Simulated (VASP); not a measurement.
Pd, 1 atom in the cell. Symmetry: Fm-3m, No. 225, cubic system. Conventional cell: a = 3.874 Å, b = 3.874 Å, c = 3.874 Å, α = 90.00°, β = 90.00°, γ = 90.00°. Within 3.6 Å of Pd (site symmetry m-3m) lie 12 Pd at 2.74 Å. 

- Program: VASP 6.6.1
- Task: single point
- Functional: PBEsol
- Potentials or basis: VASP PAW PBE potentials, release 64 (Pd)
- Cutoff: 500 eV
- k mesh: 20 × 20 × 20
- Occupations: methfessel-paxton, width 0.1 eV
- Spin: no spin polarisation
- Dipole correction: no
- Further INCAR settings: ALGO = Normal; EDIFF = 1e-06; NBANDS = 11

Potentials or basis: VASP PAW PBE potentials, release 64 (Pd).

The run is started by

```sh
$ cat potpaw_PBE.64/Pd/POTCAR > POTCAR
$ mpirun -np 1 vasp_std > vasp.out
```

Hardware: 1 thread of Intel Xeon 8481C, with other jobs on the host.

Problem. How long does it take, and how much memory?

Solution. Run time: 22 s on 1 thread of Intel Xeon 8481C, on a shared host, peak memory 0.15 GiB. Counts: scf iterations 11, k points 256.
